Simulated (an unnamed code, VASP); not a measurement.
## One calculation of KF, two programs

INCAR

```
SYSTEM = KF
PREC = Accurate ; ENCUT = 520
EDIFF = 1E-6 ; ISMEAR = 0
SIGMA = 0.01 ; LREAL = .False.
LASPH = .True. ; NELM = 100
ALGO = Normal ; ISIF = 2
LWAVE = .False. ; LCHARG = .True.
GGA = PE ; LELF = .True.
LVHAR = .True. ; NBANDS = 24
```

Contents of KPOINTS:

```
regular mesh
0
Gamma
  6 6 4
  0 0 0
```

POSCAR

```
KF
1.0
    4.4533864660      0.0000000000      0.0000000000
   -2.2266932330      3.8567458125      0.0000000000
    0.0000000000      0.0000000000      5.2662447330
K F
2 2
Direct
    0.3333333333      0.6666666667      0.2500000000
    0.6666666667      0.3333333333      0.7500000000
    0.6666666667      0.3333333333      0.2500000000
    0.3333333333      0.6666666667      0.7500000000
```

Input for the unnamed code:

```yaml
crystal:
  lattice:
    - [4.453386466, 0.0, 0.0]
    - [-2.226693233, 3.8567458125, 0.0]
    - [0.0, 0.0, 5.266244733]
  atoms:
    - { symbol: K, position: [0.3333333333, 0.6666666667, 0.25] }
    - { symbol: K, position: [0.6666666667, 0.3333333333, 0.75] }
    - { symbol: F, position: [0.6666666667, 0.3333333333, 0.25] }
    - { symbol: F, position: [0.3333333333, 0.6666666667, 0.75] }
kpoints:
  mp_grid: { grid: [6, 6, 4] }
hamiltonian:
  xc: pbe
scf:
  occupations: { method: fixed }
  n_extra_bands: 5
output:
  forces: true
  stress: true
  eigenvalues: true
```

Alike in both runs: task single point; functional PBE; k mesh 6 × 6 × 4; no spin polarisation.

```csv
,VASP,unnamed code
version,VASP 6.6.1,unnamed code
potentials or method,"VASP PAW PBE potentials, release 64 (K_sv, F)","plane waves, PAW"
plane-wave cutoff (eV),520,420
occupations,"gaussian, width 0.01 eV",fixed
valence electrons in the cell,32,32
```

```csv
,VASP,unnamed code,unnamed code less VASP
gap on the k mesh at the Fermi level (eV),5.42,5.44,+0.016
pressure (GPa),1.7,1.7,-0.03
"traceless stress, the component that is largest in VASP (GPa)",0.14,0.13,-0.012
```

How long it took:

|  | unnamed code | VASP |
| --- | --- | --- |
| wall time | 1.3 s | not given |
| run on | 2 threads | 1 core |
| processor | Arm Neoverse V1 | Intel Xeon 8259CL |
| launch command | `dft run input.yaml --threads 2 --pin off --max-ram 2764MiB --backend cpu --events-out ev --progress --plain --runs-dir out` | `mpirun -np 1 vasp_std > vasp.out` |

Each run was timed once on a host shared with other jobs, which can slow it. A time includes anything else that the run computed. The unnamed code was a development build. These times show the scale of the cost.
